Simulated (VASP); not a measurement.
Wanted: the native input for a VASP 6.6.1 run.

```
Task                   : single point
Functional             : PBEsol
Potentials or basis    : VASP PAW PBE potentials, release 64 (Ta_sv_GW, N)
Cutoff                 : 700 eV
k mesh                 : 4 × 4 × 7
Occupations            : gaussian, width 0.05 eV
Spin                   : collinear spin
Starting moments       : [0.0, 0.0, 0.0, 0.02, -0.01, -0.01] μB
Hubbard terms          : Ta d U = 7.0 eV
Dipole correction      : no
Further INCAR settings : ALGO = Normal; EDIFF = 1e-06; NBANDS = 40
```

The structure of TaN lies in POSCAR:

```
TaN
1.0
    5.1850002000      0.0000000000      0.0000000000
   -2.5925001000      4.4903418900      0.0000000000
    0.0000000000      0.0000000000      2.9080005300
Ta N
3 3
Direct
    0.0000000000      0.0000000000      0.0000000000
    0.3333333333      0.6666666667      0.5000000000
    0.6666666667      0.3333333333      0.5000000000
    0.5000000000      0.0000000000      0.0000000000
    0.5000000000      0.5000000000      0.0000000000
    0.0000000000      0.5000000000      0.0000000000
```

These files were run (other wordings do the same):

INCAR

```
  ALGO = Normal
  EDIFF = 1E-6
  ENCUT = 700
  GGA = PS
  GGA_COMPAT = False
  ISIF = 2
  ISMEAR = 0
  ISPIN = 2
  LASPH = True
  LCHARG = False
  LDAU = True
  LDAUJ = 0 0
  LDAUL = 2 -1
  LDAUPRINT = 1
  LDAUTYPE = 2
  LDAUU = 7 0
  LMAXMIX = 4
  LORBIT = 11
  LREAL = False
  LWAVE = False
  MAGMOM = 0 0 0 0.02 -0.01 -0.01
  NBANDS = 40
  NELM = 200
  PREC = Accurate
  SIGMA = 0.05
```

KPOINTS

```
k-points
0
Gamma
  4 4 7
```

Potentials or basis: VASP PAW PBE potentials, release 64 (Ta_sv_GW, N).

The run is started by

```bash
$ cat potpaw_PBE.64/Ta_sv_GW/POTCAR potpaw_PBE.64/N/POTCAR > POTCAR
$ mpirun -np 1 vasp_std > vasp.out
```

Results of the run:

The pressure is 24.5 GPa, the band gap on the k mesh is zero (filled and empty bands overlap) and the net moment is 0.00 μB per cell. The valence electrons inside the program's atomic spheres are Ta 11.30, 11.71 (each value once); N 3.82.

Caveat: the stress differs along the axes, from 22 to 30 GPa; the PAW data sets were made with another functional, which shifts forces and pressure a little; spin-orbit coupling is left out, which moves the levels of the heavy elements.

Wall time 13 min on 1 thread of AMD EPYC 7571 (shared host), peak memory 0.37 GiB.
